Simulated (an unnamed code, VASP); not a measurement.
## One calculation of SrAl2O5, two programs

```
Sr Al O
1.0
     4.43039    0.00000    0.00000
    -2.21520    3.83683    0.00000
     0.00000    0.00000    6.10584
Sr Al O
1 2 5
Direct
  0.00000 0.00000 0.50000
  0.33333 0.66667 0.00000
  0.66667 0.33333 0.00000
  0.33333 0.66667 0.72219
  0.66667 0.33333 0.72219
  0.66667 0.33333 0.27781
  0.33333 0.66667 0.27781
  0.00000 0.00000 0.00000
```

Alike in both runs: functional PBE; k mesh 4 × 4 × 3; occupations gaussian, width 0.2 eV; no spin polarisation.

The unnamed code relaxed the structure, and its values are those at the end. VASP's run is a single point on that final structure, the one shown.

|  | VASP | unnamed code |
| --- | --- | --- |
| version | VASP 6.6.1 | unnamed code |
| potentials or method | VASP PAW PBE potentials, release 64 (Sr_sv, Al, O) | scalar-relativistic, plane waves, PAW |
| plane-wave cutoff (eV) | 600 | 420 |
| valence electrons in the cell | 46 | 46 |

The unnamed code gave:

* gap on the k mesh at the Fermi level (eV): none
* pressure (GPa): -0.2
* rms of the force components (eV/Å): 0.017

**Question.** What did VASP give for the same quantities?

**Answer.** gap on the k mesh at the Fermi level (eV): none; pressure (GPa): -0.2; rms of the force components (eV/Å): 0.043.

A gap of «none» marks a metal or a gap that the smearing closes. The functional is the same, so the differences come from potentials, cutoffs and numerics.

The k mesh is coarse, so the values compare programs but aren't converged.

Cost of the runs:

- unnamed code: 8.9 s of wall time on 1 thread of an Intel Xeon 6975P-C (Granite Rapids), started by `dft run input.yaml --threads 1 --pin off --max-ram 2560MiB --backend cpu --events-out ev --progress --plain --runs-dir out`.

Each time is that of a single run on a shared host, so it is rough. The unnamed code's time covers its whole relaxation, of 7 steps. The unnamed code was a development build.
